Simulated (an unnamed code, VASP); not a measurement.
**One calculation of Al2GaN3, two programs**

```
CELL_PARAMETERS angstrom
5.46853 0.00000 0.00000
-2.73426 4.73588 0.00000
0.00000 0.00000 5.10316
ATOMIC_POSITIONS crystal
Al 0.66880 0.00000 0.99725
Al 0.33120 0.33120 0.99725
Al 0.00000 0.66880 0.99725
Al 0.00000 0.00000 0.49864
Ga 0.66667 0.33333 0.49852
Ga 0.33333 0.66667 0.49852
N 0.67553 0.00000 0.37155
N 0.32447 0.32447 0.37155
N 0.00000 0.67553 0.37155
N 0.00000 0.00000 0.87386
N 0.66667 0.33333 0.88702
N 0.33333 0.66667 0.88702
```

Alike in both runs: functional PBE; k mesh 6 × 6 × 4; occupations gaussian, width 0.1 eV; no spin polarisation.

The unnamed code relaxed the structure, and its values are those at the end. VASP's run is a single point on that final structure, the one shown.

|  | VASP | unnamed code |
| --- | --- | --- |
| version | VASP 6.6.1 | unnamed code |
| potentials or method | VASP PAW PBE potentials, release 64 (Al, Ga_d, N) | scalar-relativistic, plane waves, PAW |
| plane-wave cutoff (eV) | 520 | 420 |
| valence electrons in the cell | 68 | 68 |

|  | VASP | unnamed code | unnamed code less VASP |
| --- | --- | --- | --- |
| gap on the k mesh at the Fermi level (eV) | 3.21 | 3.20 | -0.008 |
| least direct gap on the mesh (eV) | 3.21 | 3.20 | -0.008 |
| pressure (GPa) | -0.1 | 0.0 | +0.16 |
| rms of the force components (eV/Å) | 0.008 | 0.001 | -0.0072 |

The functional is the same, so the differences come from potentials, cutoffs and numerics.

Time and hardware:

|  | unnamed code | VASP |
| --- | --- | --- |
| wall time | 33 s | not given |
| run on | 1 thread | 1 core |
| processor | Arm Neoverse V1 | Intel Xeon 6975P-C (Granite Rapids) |
| launch command | `dft run input.yaml --threads 1 --pin off --max-ram 2560MiB --backend cpu --events-out ev --progress --plain --runs-dir out` | `mpirun -np 1 vasp_std > vasp.out` |

Each run was timed once on a host shared with other jobs, which can slow it. The unnamed code's time covers its whole relaxation, of 2 steps. The unnamed code was a development build.
